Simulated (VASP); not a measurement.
A run of VASP 6.6.1:

INCAR

```
PREC = Accurate
ENCUT = 520
EDIFF = 1E-6
ISMEAR = -1
SIGMA = 0.02
LREAL = F
LASPH = T
NELM = 80
ALGO = Normal
ISIF = 2
LWAVE = F
LCHARG = T
GGA = PE
LELF = T
LVHAR = T
NBANDS = 16
```

The input KPOINTS:

```
regular mesh
0
Gamma
  8 8 8
```

File POSCAR:

```
CuI
1.0
    0.0000000000      3.0120290779      2.9367283509
    3.0120290779      0.0000000000      2.9367283509
    3.0120290779      3.0120290779      0.0000000000
Cu I
1 1
Direct
    0.0000000000      0.0000000000      0.0000000000
    0.2500000000      0.2500000000      0.2500000000
```

Potentials or basis: VASP PAW PBE potentials, release 64 (Cu, I).

Launch:

```console
$ cat potpaw_PBE.64/Cu/POTCAR potpaw_PBE.64/I/POTCAR > POTCAR
$ mpirun -np 1 vasp_std > vasp.out
```

Hardware: 1 thread of Intel(R) Xeon(R) 6975P-C (Granite Rapids), on a shared host.

Estimate the wall time of this run.

It took 16 s on 1 thread of Intel(R) Xeon(R) 6975P-C (Granite Rapids), with other jobs on the host, peak memory 0.2 GiB. Counts: scf iterations 14, k points 59.
